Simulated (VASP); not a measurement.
Wanted: the native input for a VASP 6.6.1 run.

```
Task                   : single point
Functional             : PBEsol
Potentials or basis    : VASP PAW PBE potentials, release 64 (Al, N)
Cutoff                 : 520 eV
k mesh                 : 9 × 7 × 1
Occupations            : gaussian, width 0.1 eV
Spin                   : no spin polarisation
Dipole correction      : yes
Further INCAR settings : ALGO = Normal; EDIFF = 1e-06; NBANDS = 16; NELMDL = -8
```

The structure of Al4N lies in POSCAR:

```
Al4N
1.0
    2.8390753335      0.0000000000      0.0000000000
    0.0000000000      4.0150588412      0.0000000000
    0.0000000000      0.0000000000     19.7163007569
Al N
4 1
Direct
    0.5000000000      0.5000000000      0.2028778141
    0.0000000000      0.0000000000      0.2748759888
    0.5000000000      0.5000000000      0.3489712104
    0.0000000000      0.0000000000      0.4167262844
    0.5000000000      0.2000000000      0.4351885661
```

The input as run:

INCAR

```
SYSTEM = Al4N
PREC = Accurate
ENCUT = 520
EDIFF = 1E-6
ISMEAR = 0
SIGMA = 0.1
LREAL = .False.
LASPH = .True.
NELM = 120
ALGO = Normal
ISIF = 2
LWAVE = .False.
LCHARG = .False.
LDIPOL = .True.
IDIPOL = 3
DIPOL = 0.5 0.5 0.336
GGA = PS
NBANDS = 16
GGA_COMPAT = .False.
NELMDL = -8
```

KPOINTS

```
regular mesh
0
Gamma
  9 7 1
  0 0 0
```

Potentials or basis: VASP PAW PBE potentials, release 64 (Al, N).

Command:

```console
$ cat potpaw_PBE.64/Al/POTCAR potpaw_PBE.64/N/POTCAR > POTCAR
$ mpirun -np 1 vasp_std > vasp.out
```

Results of the run:

```json
{"Largest force": "3.389 eV/Å", "Band gap on the k mesh": "zero (an odd number of electrons rules out a gap without spin polarisation)"}
```

Caveat: the PAW data sets were made with another functional, which shifts forces and pressure a little.

Wall time 2.3 min on 1 thread of Intel(R) Xeon(R) Processor (Emerald Rapids) (shared host), peak memory 0.34 GiB.
